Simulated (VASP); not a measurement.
# Li in VASP: further runs

The runs below take Li through single point, relaxation of cell and atoms, with PBE.

Everything below comes from runs of VASP 6.6.1. Logs are shortened: lines on timing, memory, paths and dates and some standing lists are left out, and cuts for length are marked.

### Step 1. The cell of the first run

The structure is cubic, space group Pm-3m (No. 221). Conventional cell: a = 2.733 Å, b = 2.733 Å, c = 2.733 Å, α = 90.00°, β = 90.00°, γ = 90.00°. Within 3.6 Å of Li (site symmetry m-3m) lie 6 Li at 2.73 Å.

The cell was generated, and may not be a known phase.

### Step 2. Single point, PBE

File INCAR:

```
ALGO     = Normal         # electronic algorithm
EDIFF    = 1E-6           # SCF threshold, eV
ENCUT    = 520            # plane-wave cutoff, eV
GGA      = PE             # functional
ISIF     = 2              # what is computed and relaxed
ISMEAR   = 0              # smearing method
LASPH    = T              # aspherical terms in the spheres
LCHARG   = F              # write CHGCAR
LREAL    = F              # projectors in reciprocal space
LWAVE    = F              # write WAVECAR
NBANDS   = 8              # bands
NELM     = 100            # most SCF steps
PREC     = Accurate       # precision mode
SIGMA    = 0.1            # smearing width, eV
```

File KPOINTS:

```
k-points
0
Gamma
  6 6 6
```

File POSCAR:

```
Li
1.0
    2.7325652905      0.0000000000      0.0000000000
    0.0000000000      2.7325652905      0.0000000000
    0.0000000000      0.0000000000      2.7325652905
Li
1
Direct
    0.0000000000      0.0000000000      0.0000000000
```

Potentials or basis: VASP PAW PBE potentials, release 64 (Li_sv).

Command:

```console
cat potpaw_PBE.64/Li_sv/POTCAR > POTCAR
mpirun -np 1 vasp_std > vasp.out
```

OUTCAR:

```text
EDIFF = 1E-6
   ENCUT = 520
   GGA = PE
   ISIF = 2
   ISMEAR = 0
   LASPH = T
   LREAL = F
   NELM = 100
   PREC = Accurate

 ion  position               nearest neighbor table
   1  0.000  0.000  0.000-

  LATTYP: Found a simple cubic cell.
 ALAT       =     2.7325652905

  Lattice vectors:

 A1 = (   2.7325652905,   0.0000000000,   0.0000000000)
 A2 = (   0.0000000000,   2.7325652905,   0.0000000000)
 A3 = (   0.0000000000,   0.0000000000,   2.7325652905)

Analysis of symmetry for initial positions (statically):
=====================================================================
 Subroutine PRICEL returns:
 Original cell was already a primitive cell.

 Routine SETGRP: Setting up the symmetry group for a
 simple cubic supercell.

 Subroutine GETGRP returns: Found 48 space group operations
 (whereof 48 operations were pure point group operations)
 out of a pool of 48 trial point group operations.

The static configuration has the point symmetry O_h .

Analysis of symmetry for dynamics (positions and initial velocities):
=====================================================================
 Subroutine PRICEL returns:
 Original cell was already a primitive cell.

 Routine SETGRP: Setting up the symmetry group for a
 simple cubic supercell.

 Subroutine GETGRP returns: Found 48 space group operations
 (whereof 48 operations were pure point group operations)
 out of a pool of 48 trial point group operations.

The dynamic configuration has the point symmetry O_h .

 Subroutine INISYM returns: Found 48 space group operations
 (whereof 48 operations are pure point group operations),
 and found     1 'primitive' translations

----------------------------------------------------------------------------------------

                                     Primitive cell

  volume of cell :      20.4038

  direct lattice vectors                    reciprocal lattice vectors
     2.732565291  0.000000000  0.000000000     0.365956489  0.000000000  0.000000000
     0.000000000  2.732565291  0.000000000     0.000000000  0.365956489  0.000000000
     0.000000000  0.000000000  2.732565291     0.000000000  0.000000000  0.365956489

  length of vectors
     2.732565291  2.732565291  2.732565291     0.365956489  0.365956489  0.365956489

  position of ions in fractional coordinates (direct lattice)
     0.000000000  0.000000000  0.000000000

  ion indices of the primitive-cell ions
   primitive index   ion index
                 1           1

----------------------------------------------------------------------------------------

 KPOINTS: k-points

Automatic generation of k-mesh.
 Grid dimensions read from file:
 generate k-points for:    6    6    6

 Generating k-lattice:

  Cartesian coordinates                     Fractional coordinates (reciprocal lattice)
     0.060992748  0.000000000  0.000000000     0.166666667  0.000000000  0.000000000
     0.000000000  0.060992748  0.000000000     0.000000000  0.166666667  0.000000000
     0.000000000  0.000000000  0.060992748     0.000000000  0.000000000  0.166666667

  Length of vectors
     0.060992748  0.060992748  0.060992748

  Shift w.r.t. Gamma in fractional coordinates (k-lattice)
     0.000000000  0.000000000  0.000000000

 Subroutine IBZKPT returns following result:
 ===========================================

 Found     20 irreducible k-points:

 Following reciprocal coordinates:
            Coordinates               Weight
  0.000000  0.000000  0.000000      1.000000
  0.166667  0.000000  0.000000      6.000000
  0.333333  0.000000  0.000000      6.000000
  0.500000  0.000000  0.000000      3.000000
  0.166667  0.166667  0.000000     12.000000
  0.333333  0.166667  0.000000     24.000000
[... 12 lines left out ...]
  0.500000  0.500000  0.333333      6.000000
  0.500000  0.500000  0.500000      1.000000
   k-points           NKPTS =     20   k-points in BZ     NKDIM =     20   number of bands    NBANDS=      8
   number of dos      NEDOS =    301   number of ions     NIONS =      1
   total plane-waves  NPLWV =   8000
   dimension x,y,z NGX =    20 NGY =   20 NGZ =   20
   dimension x,y,z NGXF=    40 NGYF=   40 NGZF=   40
   ions per type =               1
   NGX,Y,Z   is equivalent  to a cutoff of  12.17, 12.17, 12.17 a.u.
   NGXF,Y,Z  is equivalent  to a cutoff of  24.34, 24.34, 24.34 a.u.
 SYSTEM =  unknown system
   PREC   = accura    normal or accurate (medium, high low for compatibility)
   ISTART =      0    job   : 0-new  1-cont  2-samecut
   ICHARG =      2    charge: 1-file 2-atom 10-const
   ISPIN  =      1    spin polarized calculation?
   LNONCOLLINEAR =      F non collinear calculations
   LSORBIT =      F    spin-orbit coupling
   LASPH  =      T    aspherical Exc in radial PAW
   ENCUT  =  520.0 eV  38.22 Ry    6.18 a.u.   5.08  5.08  5.08*2*pi/ulx,y,z
   NELM   =    100;   NELMIN=  2; NELMDL= -5     # of ELM steps
   EDIFF  = 0.1E-05   stopping-criterion for ELM
   LREAL  =      F    real-space projection
   EDIFFG = 0.1E-04   stopping-criterion for IOM
   NSW    =      0    number of steps for IOM
   IBRION =     -1    ionic relax: 0-MD 1-quasi-New 2-CG
   NFREE  =      0    steps in history (QN), initial steepest desc. (CG)
   ISIF   =      2    stress and relaxation
   ISYM   =      2    0-nonsym 1-usesym 2-fastsym
   POTIM  = 0.5000    time-step for ionic-motion
   TEBEG  =    0.0;   TEEND  =   0.0 temperature during run
   PSTRESS=    0.0 pullay stress
   NELECT =       3.0000    total number of electrons
   NUPDOWN=      -1.0000    fix difference up-down
   EMIN   =  10.00;   EMAX   =-10.00  energy-range for DOS
   EFERMI =   0.00;   METHOD = LEGACY
   ISMEAR =     0;   SIGMA  =   0.10  broadening in eV -4-tet -1-fermi 0-gaus
   EFERMI_NEDOS =   21; number of points for ismear=-14 and -15
   IALGO  =     38    algorithm
   IMIX   =      4    mixing-type and parameters
     AMIX     =   0.40;   BMIX     =  1.00
     AMIX_MAG =   1.60;   BMIX_MAG =  1.00
  volume/ion in A,a.u.               =      20.40       137.69
  Fermi-wavevector in a.u.,A,eV,Ry     =   0.864062  1.632840 10.158143  0.746602
  Thomas-Fermi vector in A             =   1.982103
   LORBIT       =      0    0 simple, 1 ext, 2 COOP (PROOUT), +10 PAW based schemes
   GGA     = PE    functional components
   LHFCALC =     F    Hartree Fock is set to
   AEXX    =    0.0000 exact exchange contribution
   IVDW    =     0    specifies the selected vdW correction
   LEPSILON=     F    determine dielectric tensor
   LRPA    =     F    only Hartree local field effects (RPA)
 non-spin polarized calculation
 Gauss-broadening in eV      SIGMA  =   0.10
  energy-cutoff  :      520.00
  volume of cell :       20.40
 maximum number of plane-waves:       560
   NGX = 11   NGY = 11   NGZ = 11

 number of electron       3.0000010 magnetization

 Free energy of the ion-electron system (eV)
  ---------------------------------------------------
  ext. energy  EPLUGINS =         0.00000000
  ---------------------------------------------------
  free energy    TOTEN  =        -1.78005959 eV

  energy without entropy =       -1.78002201  energy(sigma->0) =       -1.78004080

 E-fermi :   0.6866     XC(G=0):  -7.0257

 val. band max:        0.4581244825   @ k =   0.3333   0.3333   0.0000
 cond. band min:       0.9317673611   @ k =   0.3333   0.3333   0.1667
 fundamental gap:      0.4736428786
 Fermi energy:         0.6865925950

 k-point     1 :       0.0000    0.0000    0.0000
  band No.  band energies     occupation
      1     -46.2211      2.00000
      2      -2.9105      2.00000
      3      12.5226      0.00000
      4      12.5226      0.00000
      5      12.5226      0.00000
      6      14.9069      0.00000
      7      14.9069      0.00000
      8      21.0649      0.00000

 k-point     2 :       0.1667    0.0000    0.0000
  band No.  band energies     occupation
      1     -46.2159      2.00000
      2      -2.4999      2.00000
      3       8.5899      0.00000
      4      13.0054      0.00000
      5      13.0054      0.00000
      6      15.4537      0.00000
      7      18.9687      0.00000
      8      21.2796      0.00000

 k-point     3 :       0.3333    0.0000    0.0000
  band No.  band energies     occupation
      1     -46.2054      2.00000
      2      -1.3192      2.00000
      3       4.6941      0.00000
      4      14.3275      0.00000
      5      14.3275      0.00000
      6      17.0658      0.00000
      7      19.1233      0.00000
      8      22.6500      0.00000

 k-point     4 :       0.5000    0.0000    0.0000
  band No.  band energies     occupation
      1     -46.2002      2.00000
      2      -0.1311      2.00000
      3       2.5942      0.00000
      4      15.4452      0.00000
      5      15.4452      0.00000
      6      18.7325      0.00000
      7      19.0026      0.00000
      8      20.4705      0.00000

 k-point     5 :       0.1667    0.1667    0.0000
  band No.  band energies     occupation
      1     -46.2108      2.00000
      2      -2.0780      2.00000
      3       8.1063      0.00000
      4      10.3151      0.00000
      5      13.4846      0.00000
      6      17.8635      0.00000
      7      20.0036      0.00000
      8      21.3456      0.00000
[... 133 lines left out ...]
 k-point    18 :       0.5000    0.3333    0.3333
  band No.  band energies     occupation
      1     -46.1711      2.00000
      2       4.0669      0.00000
      3       4.8703      0.00000
      4       8.3307      0.00000
      5      10.8269      0.00000
      6      11.8101      0.00000
      7      14.6194      0.00000
      8      18.3375      0.00000

 k-point    19 :       0.5000    0.5000    0.3333
  band No.  band energies     occupation
      1     -46.1664      2.00000
      2       5.7567      0.00000
      3       5.7567      0.00000
      4       7.6166      0.00000
      5       8.4696      0.00000
      6      13.2893      0.00000
      7      13.2893      0.00000
      8      15.3055      0.00000

 k-point    20 :       0.5000    0.5000    0.5000
  band No.  band energies     occupation
      1     -46.1617      2.00000
      2       7.2495      0.00000
      3       7.2495      0.00000
      4       7.2495      0.00000
      5      10.6929      0.00000
      6      10.6929      0.00000
      7      10.6929      0.00000
      8      11.9641      0.00000

------------------------ aborting loop because EDIFF is reached ----------------------------------------

  FORCE on cell =-STRESS in cart. coord.  units (eV):
  Direction    XX          YY          ZZ          XY          YZ          ZX
  --------------------------------------------------------------------------------------
  -------------------------------------------------------------------------------------
  Total       -0.0211290     -0.0211290     -0.0211290      0.0000000     -0.0000000     -0.0000000
  in kB       -1.6591216     -1.6591216     -1.6591216      0.0000000     -0.0000000     -0.0000000
  external PRESSURE =      -1.6591216 kB  Pullay stress =       0.0000000 kB

 VOLUME and BASIS-vectors are now :
 -----------------------------------------------------------------------------
  energy-cutoff  :      520.00
  volume of cell :       20.40
      direct lattice vectors                 reciprocal lattice vectors
     2.732565291  0.000000000  0.000000000     0.365956489  0.000000000  0.000000000
     0.000000000  2.732565291  0.000000000     0.000000000  0.365956489  0.000000000
     0.000000000  0.000000000  2.732565291     0.000000000  0.000000000  0.365956489

 POSITION                                       TOTAL-FORCE (eV/Angst)
 -----------------------------------------------------------------------------------
      0.00000      0.00000      0.00000         0.000000      0.000000      0.000000
 -----------------------------------------------------------------------------------
    total drift:                               -0.000000      0.000000      0.000000

  FREE ENERGIE OF THE ION-ELECTRON SYSTEM (eV)
  ---------------------------------------------------
  free  energy   TOTEN  =        -1.7800595862 eV

  energy  without entropy=       -1.7800220139  energy(sigma->0) =       -1.78004080
```

It took 2 s on 1 thread of Intel Xeon Platinum 8559C (Emerald Rapids), shared host; peak memory 0.11 GiB.

Results:

```yaml
Free_energy: -1.7801 eV
Band_gap_on_the_k_mesh: zero (an odd number of electrons rules out a gap without spin polarisation)
```

Caveat: the k points lie up to 0.38 Å⁻¹ apart, too coarse for converged energies and pressures of a metal; the cutoff is under 1.25 times the usual one of these potentials, so pressure, stress and relaxed cells hold a basis-set (Pulay) error.

[end of part 1 of 2]

The gap in the log of VASP goes by the Fermi energy; the results here count the filled bands.